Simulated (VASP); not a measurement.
A run of VASP 6.6.1 is set up as follows.

INCAR

```
PREC = Accurate
ENCUT = 520
EDIFF = 1E-6
ISMEAR = 0
SIGMA = 0.1
LREAL = False
LASPH = True
NELM = 80
ALGO = Normal
ISIF = 2
LWAVE = False
LCHARG = True
LDIPOL = True
IDIPOL = 3
DIPOL = 0.5 0.5 0.498
GGA = PS
LELF = True
LVHAR = True
LVACPOTAV = True
NBANDS = 46
```

The input KPOINTS:

```
Automatic mesh
0
Gamma
  7 7 1
```

File POSCAR:

```
Al2Cu
1.0
    4.8278486174      0.0000000000      0.0000000000
   -2.4139243087      4.2377626281      0.0000000000
    0.0000000000      0.0000000000     24.1252049300
Al Cu
8 4
Direct
    0.4093199578      0.8186399156      0.3523286134
    0.0906800422      0.1813600844      0.3523286134
    0.7500000000      0.5000000000      0.4082999649
    0.2500000000      0.5000000000      0.4720143242
    0.9102333878      0.8204667757      0.5277163334
    0.5897666122      0.1795332243      0.5277163334
    0.2500000000      0.5000000000      0.5877130031
    0.7500000000      0.5000000000      0.6348208695
    0.7500000000      0.0000000000      0.4401571446
    0.2500000000      0.0000000000      0.4401571446
    0.2500000000      0.0000000000      0.6144447880
    0.7500000000      0.0000000000      0.6144447880
```

Potentials or basis: VASP PAW PBE potentials, release 64 (Al, Cu).

Command:

```sh
$ cat potpaw_PBE.64/Al/POTCAR potpaw_PBE.64/Cu/POTCAR > POTCAR
$ mpirun -np 1 vasp_std > vasp.out
```

(1) What does it give for the band gap on the k mesh?

(2) What does it give for the largest force?

## Answers

(1) zero (bands 34 and 35 overlap by 0.89 eV).

(2) 0.179 eV/Å.

Caveat: the PAW data sets were made with another functional, which shifts forces and pressure a little.

The PBEsol single point behind this (12 atoms in its input) took 19 min (wall time) on one MPI rank of AMD EPYC (Zen 3). The host was shared with other jobs.
